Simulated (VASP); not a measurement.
# TiTe (Fm-3m) in VASP: settings compared

The runs below take TiTe through single point, with PBE, RPBE, revPBE.

All numbers are computed with VASP 6.6.1; they aren't measurements. Logs are shortened: lines on timing, memory, paths and dates and some standing lists are left out, and cuts for length are marked.

## Step 1: The cell of the first run

Symmetry: Fm-3m, No. 225, cubic system. Conventional cell: a = 5.652 Å, b = 5.652 Å, c = 5.652 Å, α = 90.00°, β = 90.00°, γ = 90.00°. Ti (site symmetry m-3m) has 6 Te at 2.83 Å within 3.7 Å. Te (site symmetry m-3m) has 6 Ti at 2.83 Å within 3.7 Å.

## Step 2: Single point, PBE

INCAR

```
  PREC = Accurate
  ENCUT = 520
  EDIFF = 1E-7
  ISMEAR = -1
  SIGMA = 0.05
  LREAL = F
  LASPH = T
  NELM = 60
  ALGO = Normal
  ISIF = 2
  LWAVE = F
  LCHARG = F
  GGA = PE
  NBANDS = 16
```

KPOINTS

```
Automatic mesh
0
Gamma
  8 8 8
```

POSCAR

```
TiTe
1.0
    0.0000000000      2.8259598474      2.8259598474
    2.8259598474      0.0000000000      2.8259598474
    2.8259598474      2.8259598474      0.0000000000
Ti Te
1 1
Direct
    0.5000000000      0.5000000000      0.5000000000
    0.0000000000      0.0000000000      0.0000000000
```

Potentials or basis: VASP PAW PBE potentials, release 64 (Ti_sv, Te).

On the command line:

```console
$ cat potpaw_PBE.64/Ti_sv/POTCAR potpaw_PBE.64/Te/POTCAR > POTCAR
$ mpirun -np 1 vasp_std > vasp.out
```

OUTCAR:

```text
PREC = Accurate
   ENCUT = 520
   EDIFF = 1E-7
   ISMEAR = -1
   LREAL = F
   LASPH = T
   NELM = 60
   ISIF = 2
   GGA = PE

 ion  position               nearest neighbor table
   1  0.500  0.500  0.500-   2 2.83   2 2.83   2 2.83   2 2.83   2 2.83   2 2.83
   2  0.000  0.000  0.000-   1 2.83   1 2.83   1 2.83   1 2.83   1 2.83   1 2.83

  LATTYP: Found a face centered cubic cell.
 ALAT       =     5.6519196948

  Lattice vectors:

 A1 = (   0.0000000000,   2.8259598474,   2.8259598474)
 A2 = (   2.8259598474,   0.0000000000,   2.8259598474)
 A3 = (   2.8259598474,   2.8259598474,   0.0000000000)

Analysis of symmetry for initial positions (statically):
=====================================================================
 Subroutine PRICEL returns:
 Original cell was already a primitive cell.

 Routine SETGRP: Setting up the symmetry group for a
 face centered cubic supercell.

 Subroutine GETGRP returns: Found 48 space group operations
 (whereof 48 operations were pure point group operations)
 out of a pool of 48 trial point group operations.

The static configuration has the point symmetry O_h .

Analysis of symmetry for dynamics (positions and initial velocities):
=====================================================================
 Subroutine PRICEL returns:
 Original cell was already a primitive cell.

 Routine SETGRP: Setting up the symmetry group for a
 face centered cubic supercell.

 Subroutine GETGRP returns: Found 48 space group operations
 (whereof 48 operations were pure point group operations)
 out of a pool of 48 trial point group operations.

The dynamic configuration has the point symmetry O_h .

 Subroutine INISYM returns: Found 48 space group operations
 (whereof 48 operations are pure point group operations),
 and found     1 'primitive' translations

----------------------------------------------------------------------------------------

                                     Primitive cell

  volume of cell :      45.1365

  direct lattice vectors                    reciprocal lattice vectors
     0.000000000  2.825959847  2.825959847    -0.176931035  0.176931035  0.176931035
     2.825959847  0.000000000  2.825959847     0.176931035 -0.176931035  0.176931035
     2.825959847  2.825959847  0.000000000     0.176931035  0.176931035 -0.176931035

  length of vectors
     3.996510743  3.996510743  3.996510743     0.306453542  0.306453542  0.306453542
[... 79 lines left out ...]
   ENCUT  =  520.0 eV  38.22 Ry    6.18 a.u.   7.43  7.43  7.43*2*pi/ulx,y,z
   NELM   =     60;   NELMIN=  2; NELMDL= -5     # of ELM steps
   EDIFF  = 0.1E-06   stopping-criterion for ELM
   LREAL  =      F    real-space projection
   EDIFFG = 0.1E-05   stopping-criterion for IOM
   NSW    =      0    number of steps for IOM
   IBRION =     -1    ionic relax: 0-MD 1-quasi-New 2-CG
   NFREE  =      0    steps in history (QN), initial steepest desc. (CG)
   ISIF   =      2    stress and relaxation
   ISYM   =      2    0-nonsym 1-usesym 2-fastsym
   POTIM  = 0.5000    time-step for ionic-motion
   TEBEG  =    0.0;   TEEND  =   0.0 temperature during run
   PSTRESS=    0.0 pullay stress
   NELECT =      18.0000    total number of electrons
   NUPDOWN=      -1.0000    fix difference up-down
   EMIN   =  10.00;   EMAX   =-10.00  energy-range for DOS
   EFERMI =   0.00;   METHOD = LEGACY
   ISMEAR =    -1;   SIGMA  =   0.05  broadening in eV -4-tet -1-fermi 0-gaus
   EFERMI_NEDOS =   21; number of points for ismear=-14 and -15
   IALGO  =     38    algorithm
   IMIX   =      4    mixing-type and parameters
     AMIX     =   0.40;   BMIX     =  1.00
     AMIX_MAG =   1.60;   BMIX_MAG =  1.00
  volume/ion in A,a.u.               =      22.57       152.30
  Fermi-wavevector in a.u.,A,eV,Ry     =   1.205007  2.277134 19.756239  1.452043
  Thomas-Fermi vector in A             =   2.340716
   LORBIT       =      0    0 simple, 1 ext, 2 COOP (PROOUT), +10 PAW based schemes
   GGA     = PE    functional components
   LHFCALC =     F    Hartree Fock is set to
   AEXX    =    0.0000 exact exchange contribution
   IVDW    =     0    specifies the selected vdW correction
   LEPSILON=     F    determine dielectric tensor
   LRPA    =     F    only Hartree local field effects (RPA)
 non-spin polarized calculation
  energy-cutoff  :      520.00
  volume of cell :       45.14
 maximum number of plane-waves:      1243
 NGX is ok and might be reduce to    30
   NGX = 15   NGY = 15   NGZ = 15

 number of electron      18.0000006 magnetization

 Free energy of the ion-electron system (eV)
  ---------------------------------------------------
  ext. energy  EPLUGINS =         0.00000000
  ---------------------------------------------------
  free energy    TOTEN  =       -11.64135337 eV

  energy without entropy =      -11.61315837  energy(sigma->0) =      -11.62725587

 E-fermi :   9.3038     XC(G=0): -10.5855

 val. band max:        9.2956166876   @ k =  -0.2500   0.2500   0.0000
 cond. band min:       9.3287527866   @ k =   0.5000   0.5000   0.0000
 fundamental gap:      0.0331360990
 Fermi energy:         9.3037652654

 k-point     1 :       0.0000    0.0000    0.0000
  band No.  band energies     occupation
      1     -48.4240      2.00000
      2     -24.7173      2.00000
      3     -24.7173      2.00000
      4     -24.7173      2.00000
      5      -4.4625      2.00000
      6       7.9535      2.00000
[... 433 lines left out ...]
      3     -24.7274      2.00000
      4     -24.7216      2.00000
      5      -2.8571      2.00000
      6       2.9991      2.00000
[... 8 lines left out ...]
     15      14.6475      0.00000
     16      16.4053      0.00000

 [... further k-points ...]

------------------------ aborting loop because EDIFF is reached ----------------------------------------

  FORCE on cell =-STRESS in cart. coord.  units (eV):
  Direction    XX          YY          ZZ          XY          YZ          ZX
  --------------------------------------------------------------------------------------
  -------------------------------------------------------------------------------------
  Total        0.0020074      0.0020074      0.0020074      0.0000000      0.0000000      0.0000000
  in kB        0.0712539      0.0712539      0.0712539      0.0000000      0.0000000      0.0000000
  external PRESSURE =       0.0712539 kB  Pullay stress =       0.0000000 kB

 VOLUME and BASIS-vectors are now :
 -----------------------------------------------------------------------------
  energy-cutoff  :      520.00
  volume of cell :       45.14
      direct lattice vectors                 reciprocal lattice vectors
     0.000000000  2.825959847  2.825959847    -0.176931035  0.176931035  0.176931035
     2.825959847  0.000000000  2.825959847     0.176931035 -0.176931035  0.176931035
     2.825959847  2.825959847  0.000000000     0.176931035  0.176931035 -0.176931035

 POSITION                                       TOTAL-FORCE (eV/Angst)
 -----------------------------------------------------------------------------------
      2.82596      2.82596      2.82596        -0.000000      0.000000     -0.000000
      0.00000      0.00000      0.00000         0.000000     -0.000000      0.000000
 -----------------------------------------------------------------------------------
    total drift:                                0.000000      0.000000      0.000000

  FREE ENERGIE OF THE ION-ELECTRON SYSTEM (eV)
  ---------------------------------------------------
  free  energy   TOTEN  =       -11.6413533708 eV

  energy  without entropy=      -11.6131583746  energy(sigma->0) =      -11.62725587
```

stdout:

```text
POSCAR found type information on POSCAR TiTe
 POSCAR found :  2 types and       2 ions
 scaLAPACK will be used
 LDA part: xc-table for (Slater+PW92), standard interpolation
 POSCAR, INCAR and KPOINTS ok, starting setup
 FFT: planning ... GRIDC
 FFT: planning ... GRID_SOFT
 FFT: planning ... GRID
 WAVECAR not read
 entering main loop
```

Run time: 19 s. Hardware: 1 thread of Intel Xeon 6975P-C, shared host; peak memory 0.18 GiB.

What came out:

```yaml
Free_energy: -11.6414 eV
Pressure: 0.0 GPa
Band_gap_on_the_k_mesh: zero (band 9 reaches 9.65 eV, above the bottom of band 10 at 8.53 eV)
```

Caveat: spin-orbit coupling is left out, which moves the levels of the heavy elements.

## Step 3: Single point, RPBE

This run uses another cell than the first one, of 23.22 Å³/atom, 1.029 times its volume.

INCAR

```
ALGO = Normal
EDIFF = 1E-7
ENCUT = 520
GGA = RP
ISIF = 2
ISMEAR = -1
LASPH = True
LCHARG = False
LREAL = False
LWAVE = False
NBANDS = 16
NELM = 60
PREC = Accurate
SIGMA = 0.05
```

KPOINTS

```
k-points
0
Gamma
  8 8 8
```

POSCAR

```
TiTe
1.0
    0.0000000000      2.8529067821      2.8529067821
    2.8529067821      0.0000000000      2.8529067821
    2.8529067821      2.8529067821      0.0000000000
Ti Te
1 1
Direct
    0.5000000000      0.5000000000      0.5000000000
    0.0000000000      0.0000000000      0.0000000000
```

Potentials or basis: VASP PAW PBE potentials, release 64 (Ti_sv, Te).

On the command line:

```console
$ cat potpaw_PBE.64/Ti_sv/POTCAR potpaw_PBE.64/Te/POTCAR > POTCAR
$ mpirun -np 1 vasp_std > vasp.out
```

OUTCAR:

```text
EDIFF = 1E-7
   ENCUT = 520
   GGA = RP
   ISIF = 2
   ISMEAR = -1
   LASPH = True
   LREAL = False
   NELM = 60
   PREC = Accurate

 ion  position               nearest neighbor table
   1  0.500  0.500  0.500-   2 2.85   2 2.85   2 2.85   2 2.85   2 2.85   2 2.85
   2  0.000  0.000  0.000-   1 2.85   1 2.85   1 2.85   1 2.85   1 2.85   1 2.85

  LATTYP: Found a face centered cubic cell.
 ALAT       =     5.7058135642

  Lattice vectors:

 A1 = (   0.0000000000,   2.8529067821,   2.8529067821)
 A2 = (   2.8529067821,   0.0000000000,   2.8529067821)
 A3 = (   2.8529067821,   2.8529067821,   0.0000000000)

Analysis of symmetry for initial positions (statically):
=====================================================================
 Subroutine PRICEL returns:
 Original cell was already a primitive cell.

 Routine SETGRP: Setting up the symmetry group for a
 face centered cubic supercell.

 Subroutine GETGRP returns: Found 48 space group operations
 (whereof 48 operations were pure point group operations)
 out of a pool of 48 trial point group operations.

The static configuration has the point symmetry O_h .

Analysis of symmetry for dynamics (positions and initial velocities):
[... 158 lines left out ...]
 E-fermi :   9.0725     XC(G=0): -10.3712

 val. band max:        9.0614613586   @ k =  -0.2500   0.1250   0.0000
 cond. band min:       9.0750179808   @ k =  -0.2500   0.2500   0.0000
 fundamental gap:      0.0135566222
 Fermi energy:         9.0725401588

 k-point     1 :       0.0000    0.0000    0.0000
  band No.  band energies     occupation
      1     -48.8479      2.00000
      2     -25.0680      2.00000
      3     -25.0680      2.00000
      4     -25.0680      2.00000
      5      -4.5403      2.00000
      6       7.6667      2.00000
[... 433 lines left out ...]
      3     -25.0767      2.00000
      4     -25.0718      2.00000
      5      -3.0162      2.00000
      6       2.8860      2.00000
[... 8 lines left out ...]
     15      14.2388      0.00000
     16      16.0005      0.00000

 [... further k-points ...]

------------------------ aborting loop because EDIFF is reached ----------------------------------------

  FORCE on cell =-STRESS in cart. coord.  units (eV):
  Direction    XX          YY          ZZ          XY          YZ          ZX
  --------------------------------------------------------------------------------------
  -------------------------------------------------------------------------------------
  Total       -0.0056091     -0.0056091     -0.0056091     -0.0000000     -0.0000000      0.0000000
  in kB       -0.1935150     -0.1935150     -0.1935150     -0.0000000     -0.0000000      0.0000000
  external PRESSURE =      -0.1935150 kB  Pullay stress =       0.0000000 kB

 VOLUME and BASIS-vectors are now :
 -----------------------------------------------------------------------------
  energy-cutoff  :      520.00
  volume of cell :       46.44
      direct lattice vectors                 reciprocal lattice vectors
     0.000000000  2.852906782  2.852906782    -0.175259845  0.175259845  0.175259845
     2.852906782  0.000000000  2.852906782     0.175259845 -0.175259845  0.175259845
     2.852906782  2.852906782  0.000000000     0.175259845  0.175259845 -0.175259845

 POSITION                                       TOTAL-FORCE (eV/Angst)
 -----------------------------------------------------------------------------------
      2.85291      2.85291      2.85291         0.000000     -0.000000     -0.000000
      0.00000      0.00000      0.00000        -0.000000      0.000000      0.000000
 -----------------------------------------------------------------------------------
    total drift:                                0.000000      0.000000      0.000000

  FREE ENERGIE OF THE ION-ELECTRON SYSTEM (eV)
  ---------------------------------------------------
  free  energy   TOTEN  =       -10.8389665959 eV

  energy  without entropy=      -10.8097229475  energy(sigma->0) =      -10.82434477
```

Wall time 22 s (1 thread of Intel Xeon 6975P-C, shared host); peak memory 0.18 GiB.

What came out:

- Free energy: -10.8390 eV
- Pressure: 0.0 GPa
- Band gap on the k mesh: zero (band 9 reaches 9.41 eV, above the bottom of band 10 at 8.34 eV)

Caveat: the PAW data sets were made with another functional, which shifts forces and pressure a little; spin-orbit coupling is left out, which moves the levels of the heavy elements.

## Step 4: Single point, revPBE

This run uses another cell than the first one, of 23.04 Å³/atom, 1.021 times its volume.

INCAR

```
ALGO     = Normal         # electronic algorithm
EDIFF    = 1E-7           # SCF threshold, eV
ENCUT    = 520            # plane-wave cutoff, eV
GGA      = RE             # functional
ISIF     = 2              # what is computed and relaxed
ISMEAR   = -1             # smearing method
LASPH    = T              # aspherical terms in the spheres
LCHARG   = F              # write CHGCAR
LREAL    = F              # projectors in reciprocal space
LWAVE    = F              # write WAVECAR
NBANDS   = 16             # bands
NELM     = 100            # most SCF steps
PREC     = Accurate       # precision mode
SIGMA    = 0.05           # smearing width, eV
```

KPOINTS is that of step 3.

POSCAR

```
TiTe
1.0
    0.0000000000      2.8453631916      2.8453631916
    2.8453631916      0.0000000000      2.8453631916
    2.8453631916      2.8453631916      0.0000000000
Ti Te
1 1
Direct
    0.5000000000      0.5000000000      0.5000000000
    0.0000000000      0.0000000000      0.0000000000
```

On the command line:

```console
$ cat potpaw_PBE.64/Ti_sv/POTCAR potpaw_PBE.64/Te/POTCAR > POTCAR
$ mpirun -np 1 vasp_std > vasp.out
```

Wall time 22 s (1 thread of Intel Xeon 6975P-C, shared host); peak memory 0.18 GiB.

Results (log left out):

* Free energy: -10.9729 eV
* Pressure: 0.0 GPa
* Band gap on the k mesh: zero (band 9 reaches 9.48 eV, above the bottom of band 10 at 8.40 eV)

Levels at points of the mesh, in eV from the Fermi level:
| k point | band 6 | band 7 | band 8 | band 9 | band 10 | band 11 | band 12 | band 13 |
| --- | --- | --- | --- | --- | --- | --- | --- | --- |
| (0.00, 0.00, 0.00) | -1.39 | -1.39 | -1.39 | -0.74 | -0.74 | -0.74 | -0.47 | -0.47 |
| (0.50, 0.00, 0.00) | -6.78 | -3.76 | -3.76 | 0.34 | 0.34 | 0.59 | 2.26 | 3.32 |
| (0.50, 0.50, 0.00) | -5.87 | -3.31 | -3.31 | -1.95 | 0.02 | 0.69 | 0.69 | 0.79 |

Caveat: the PAW data sets were made with another functional, which shifts forces and pressure a little; spin-orbit coupling is left out, which moves the levels of the heavy elements.

## Step 5: Summary

| level | cell | gap on the mesh (eV) | pressure (GPa) |
| --- | --- | --- | --- |
| PBE | a = 3.997 Å, angles 60.0°, 2 atoms | none | 0.0 |
| RPBE | a = 4.035 Å, angles 60.0°, 2 atoms | none | 0.0 |
| revPBE | a = 4.024 Å, angles 60.0°, 2 atoms | none | 0.0 |

Alike in all rows: task single point; potentials or basis VASP PAW PBE potentials, release 64 (Ti_sv, Te); no spin polarisation; k mesh 8 × 8 × 8; cutoff (eV) 520; smearing fermi-dirac 0.05 eV.

Caveats: spin-orbit coupling is left out, which moves the levels of the heavy elements; the PAW data sets were made with another functional, which shifts forces and pressure a little (some runs).

Absolute energies hang on the potentials; compare differences alone.
